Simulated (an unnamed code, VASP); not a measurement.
InP: VASP beside the unnamed code

```
In P
1.0
     0.00000    3.15029    2.93050
     3.15029    0.00000    2.93050
     3.15029    3.15029    0.00000
In P
1 1
Direct
  0.00000 0.00000 0.00000
  0.75000 0.75000 0.75000
```

Change from the starting cell: strain +0.0750 x Voigt [1, 1, 0, 0, 0, 0], atoms carried along.

Alike in both runs: task single point; functional r2SCAN; k mesh 8 × 8 × 8; occupations gaussian, width 0.05 eV; no spin polarisation.

|  | VASP | unnamed code |
| --- | --- | --- |
| version | VASP 6.6.1 | unnamed code |
| potentials or method | VASP PAW PBE potentials, release 64 (In_d, P) | scalar-relativistic, plane waves, PAW |
| plane-wave cutoff (eV) | 520 | 500 |
| valence electrons in the cell | 18 | 18 |

```csv
,VASP,unnamed code,unnamed code less VASP
gap on the k mesh at the Fermi level (eV),0.11,0.11,+0.001
least direct gap on the mesh (eV),0.11,0.11,+0.001
pressure (GPa),-6.4,-6.3,+0.07
"traceless stress, the component that is largest in VASP (GPa)",1.96,1.95,-0.010
```

VASP's potentials were made for PBE, not for r2SCAN.

Run times:

|  | VASP | unnamed code |
| --- | --- | --- |
| wall time | not given | 14 s |
| run on | 1 core | 1 thread |
| processor | Intel Xeon Platinum 8259CL (Skylake/Cascade Lake) | Arm Neoverse V1 |
| launch command | `mpirun -np 1 vasp_std > vasp.out` | `dft run input.yaml --threads 1 --pin off --max-ram 2560MiB --backend cpu --events-out ev --progress --plain --runs-dir out` |

Each run was timed once on a shared host, so it is rough. A run may also have computed things that aren't shown. The unnamed code was a development build. These times show the scale of the cost.
